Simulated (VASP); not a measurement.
The system is Cs.

```xyz
1
Lattice="-2.4343 2.4343 2.0082 2.4343 -2.4343 2.0082 2.4343 2.4343 -2.0082" Properties=species:S:1:pos:R:3 pbc="T T T"
Cs    0.0000    0.0000    0.0000
```

- Program: VASP 6.6.1
- Task: relaxation of cell and atoms
- Functional: r2SCAN
- Potentials or basis: VASP PAW PBE potentials, release 64 (Cs_sv)
- Cutoff: 600 eV
- k mesh: 11 × 11 × 11
- Occupations: fermi-dirac, width 0.1 eV
- Spin: no spin polarisation

At the start: pressure 5.2 GPa; volume 47.60 Å³/atom.

Where does the relaxation end?

Over 10 steps the energy falls by 747.7 meV/atom and the volume is 120.93 Å³/atom (+154.0 %); space group I4/mmm (No. 139, to 0.1 Å) before and after.

The path:
```tsv
step	energy change (eV)	largest force (eV/Å)	pressure (GPa)	volume (Å³)
1	0.0000	0.0000	5.21	47.60
2	-0.3017	0.0000	3.31	59.07
3	-0.7188	0.0000	0.37	104.20
4	-0.7359	0.0000	0.07	117.55
5	-0.7367	0.0000	0.00	121.54
6	-0.7389	0.0000	0.00	121.84
7	-0.7438	0.0000	-0.02	122.57
8	-0.7473	0.0000	-0.04	123.40
9	-0.7474	0.0000	-0.04	123.43
10	-0.7477	0.0000	0.00	120.93
```

Final structure:
```
CELL_PARAMETERS angstrom
-3.14943 3.14943 3.04783
3.14943 -3.14943 3.04783
3.14943 3.14943 -3.04783
ATOMIC_POSITIONS crystal
Cs 0.00000 0.00000 0.00000
```

Caveat: the volume moved by over 15 % at a fixed basis, so the end points are rough; the PAW data sets were made with another functional, which shifts forces and pressure a little.

Time and hardware: the r2SCAN cell relaxation behind this took 40 min (wall time) on one MPI rank of virtual AMD Turin. The command was `mpirun -np 1 vasp_std > vasp.out`. The host was shared with other jobs, which can slow a run.
